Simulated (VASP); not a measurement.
Input of a VASP 6.6.1 run:

The input INCAR:

```
SYSTEM = ZnSe
ALGO = Normal
DIPOL = 0.5 0.5 0.371
EDIFF = 1E-6
ENCUT = 400
GGA = PE
GGA_COMPAT = .FALSE.
IDIPOL = 3
ISIF = 2
ISMEAR = 0
IVDW = 12
LASPH = .TRUE.
LCHARG = .FALSE.
LDIPOL = .TRUE.
LREAL = .FALSE.
LWAVE = .FALSE.
NBANDS = 26
NELM = 120
NELMDL = -8
PREC = Accurate
SIGMA = 0.05
```

KPOINTS

```
k-points
0
G
  9 9 1
  0 0 0
```

File POSCAR:

```
ZnSe
1.0
    4.0653987105      0.0000000000      0.0000000000
   -2.0326993553      3.5207385598      0.0000000000
    0.0000000000      0.0000000000     18.0124956059
Zn Se
2 2
Direct
    0.3333333333      0.6666666667      0.2640526836
    0.6666666667      0.3333333333      0.4931296473
    0.6666666667      0.3333333333      0.2498265703
    0.3333333333      0.6666666667      0.4789035341
```

Potentials or basis: VASP PAW PBE potentials, release 64 (Zn, Se).

The run is started by

```sh
$ cat potpaw_PBE.64/Zn/POTCAR potpaw_PBE.64/Se/POTCAR > POTCAR
$ mpirun -np 1 vasp_std > vasp.out
```

Estimate the largest force.

0.149 eV/Å.

What does it give for the band gap on the k mesh?

1.23 eV.

Predict the dispersion energy per atom.

-0.183 eV.

Forces on the atoms (eV/Å):
```
Zn   0.000  0.000  0.149
Zn   0.000  0.000 -0.097
Se   0.000  0.000  0.032
Se   0.000  0.000 -0.085
```

The PBE+D3(BJ) single point behind this (4 atoms in its input) took 76 s on one MPI rank of Intel Xeon Platinum 8559C (Emerald Rapids). The host was shared, so the time is rough.
